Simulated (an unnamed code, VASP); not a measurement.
**ScSb3S in VASP and in the unnamed code**

```
Sc Sb S
1.0
     4.63323    0.00000    0.00000
     0.00000    4.63323    0.00000
     0.00000    0.00000    5.86268
Sc Sb S
1 3 1
Direct
  0.00000 0.00000 0.00000
  0.50000 0.50000 0.10590
  0.00000 0.50000 0.50000
  0.50000 0.00000 0.50000
  0.50000 0.50000 0.66200
```

Change from the starting cell: species swapped into the NdBPt3 type (P4mm, No. 99).

Alike in both runs: task single point; functional PBE; k mesh 4 × 4 × 4; occupations gaussian, width 0.1 eV; no spin polarisation.

|  | VASP | unnamed code |
| --- | --- | --- |
| version | VASP 6.6.1 | unnamed code |
| potentials or method | VASP PAW PBE potentials, release 64 (Sc_sv, Sb, S) | scalar-relativistic, plane waves, PAW |
| plane-wave cutoff (eV) | 520 | 420 |
| valence electrons in the cell | 32 | 62 |

The unnamed code gave:

| Quantity | Value |
| --- | --- |
| gap on the k mesh at the Fermi level (eV) | none |
| pressure (GPa) | 6.7 |
| traceless stress, the component that is largest in VASP (GPa) | -2.09 |
| rms of the force components (eV/Å) | 0.536 |

Problem. What did VASP give for the same quantities?

Solution. gap on the k mesh at the Fermi level (eV): none; pressure (GPa): 6.7; traceless stress, the component that is largest in VASP (GPa): -2.13; rms of the force components (eV/Å): 0.534.

Atom by atom the forces differ by 0.006 eV/Å (rms over components). A gap of «none» marks a metal or a gap that the smearing closes. VASP's potentials hold 32 valence electrons a cell and the unnamed code's 62, so a difference there can come from the potentials and not from the codes.

Neither program's run includes spin-orbit coupling.

Run times:

|  | VASP | unnamed code |
| --- | --- | --- |
| wall time | not given | 6.9 s |
| run on | 1 core | 1 thread |
| processor | Intel Xeon Platinum 8175M (Skylake/Cascade Lake) | Intel Xeon Platinum 8375C (Ice Lake) |
| launch command | `mpirun -np 1 vasp_std > vasp.out` | `dft run input.yaml --threads 1 --pin off --max-ram 2560MiB --backend cpu --events-out ev --progress --plain --runs-dir out` |

Each run was timed once on a shared host, so it is rough. A run may also have computed things that aren't shown. The unnamed code was a development build. These times show the scale of the cost.
